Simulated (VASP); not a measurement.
Crystal: CuI.

```
Cu I
1.0
     0.00000    3.01203    3.01203
     3.01203    0.00000    3.01203
     3.01203    3.01203    0.00000
Cu I
1 1
Direct
  0.00000 0.00000 0.00000
  0.25000 0.25000 0.25000
```

Base run:

- Program: VASP 6.6.1
- Functional: PBE
- Potentials or basis: VASP PAW PBE potentials, release 64 (Cu, I)
- Cutoff: 600 eV
- k mesh: 6 × 6 × 6
- Occupations: fermi-dirac, width 0.5 eV
- Spin: no spin polarisation

Its results: band gap on the k mesh 1.26 eV; pressure 2.1 GPa.

Q: The run is repeated on the same cell with these changes: occupations from fermi-dirac, width 0.5 eV to gaussian, width 0.2 eV. What comes out?

A: Band gap on the k mesh 1.19 eV; pressure 1.2 GPa.

Caveats: spin-orbit coupling is left out, which moves the levels of the heavy elements; so wide a smearing shifts energies and pressures (at least some runs).

Run times: of two timed runs behind this (PBE single point; inputs of 2 atoms), the shorter took 17 s of wall time and the longer 20 s, on one MPI rank of Intel Xeon 8481C. Launch command: `mpirun -np 1 vasp_std > vasp.out`. The hosts were shared, so the times are rough.
